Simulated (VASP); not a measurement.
Si2SnB3:

```
Si Sn B
1.0
     3.24529    0.00000    0.00000
     0.00000    3.24529    0.00000
     0.00000    0.00000    6.88971
Si Sn B
2 1 3
Direct
  0.50000 0.50000 0.72860
  0.00000 0.00000 0.27024
  0.00000 0.00000 0.62515
  0.50000 0.00000 0.99856
  0.00000 0.50000 0.99856
  0.50000 0.50000 0.37889
```

The cell was generated, and may not be a known phase.

```yaml
Program: VASP 6.6.1
Task: relaxation of cell and atoms
Functional: PBE
Potentials_or_basis: VASP PAW PBE potentials, release 64 (Si, Sn_d, B)
Cutoff: 500 eV
k_mesh: 5 × 5 × 3
Occupations: gaussian, width 0.2 eV
Spin: no spin polarisation
```

At the start: pressure 13.4 GPa; volume 12.09 Å³/atom.

**Question.** How do energy, volume and symmetry change on relaxing?

**Answer.** Over 23 steps the energy falls by 786.1 meV/atom and the volume is 12.67 Å³/atom (+4.8 %); space group P4mm (No. 99, to 0.1 Å) before and after.

Step by step:
```csv
step,energy change (eV),largest force (eV/Å),pressure (GPa),volume (Å³)
1,0.0000,4.1638,13.40,72.56
2,-1.4003,3.1381,-7.57,83.70
3,-1.4953,2.9271,-10.73,87.12
4,-2.9489,1.9085,-6.74,82.20
5,-3.3755,1.5779,0.19,79.04
6,-3.3804,1.5444,1.77,78.52
7,-3.7267,1.0636,2.33,78.93
8,-3.8191,3.3242,8.32,79.24
9,-3.8862,2.3787,5.44,79.21
10,-4.2284,2.0221,1.26,81.55
11,-4.2012,1.0690,-7.49,88.15
12,-4.4073,0.5149,-3.83,84.85
13,-4.4088,0.6336,-3.43,84.57
14,-4.4727,0.5437,-2.76,82.94
15,-4.5540,0.8770,0.43,78.13
16,-4.5590,0.7748,-0.67,79.38
17,-4.5600,0.8031,-0.38,79.03
18,-4.6087,0.7042,0.06,78.02
19,-4.6907,0.3935,2.14,75.06
20,-4.6929,0.3219,2.82,74.37
21,-4.7086,0.3739,-1.60,76.72
22,-4.7137,0.2636,-0.19,75.92
23,-4.7166,0.0657,0.12,76.02
```

Final structure:
```
Si Sn B
1.0
     3.04746    0.00000    0.00000
     0.00000    3.04746    0.00000
     0.00000    0.00000    8.18507
Si Sn B
2 1 3
Cartesian
  1.5237 1.5237 6.9266
  0.0000 0.0000 1.6712
  0.0000 0.0000 4.5049
  1.5237 0.0000 0.1696
  0.0000 1.5237 0.1696
  1.5237 1.5237 2.9282
```

Caveat: the k points lie up to 0.41 Å⁻¹ apart in the final cell, too coarse for converged energies and pressures of a metal; the highest band is partly filled, so the run has too few bands; a cell axis changed by over 15 % at a fixed basis, so the end point is rough; an odd number of electrons without spin polarisation forces a metal; a magnetic or distorted state may lie lower; the relaxation stopped at a loose force limit of 0.08 eV/Å, so its end isn't a converged minimum.

The PBE cell relaxation behind this (6 atoms in its input) took 4.5 min on one MPI rank of Intel Xeon 8481C. Launch command: `mpirun -np 1 vasp_std > vasp.out`. The host was shared with other jobs.
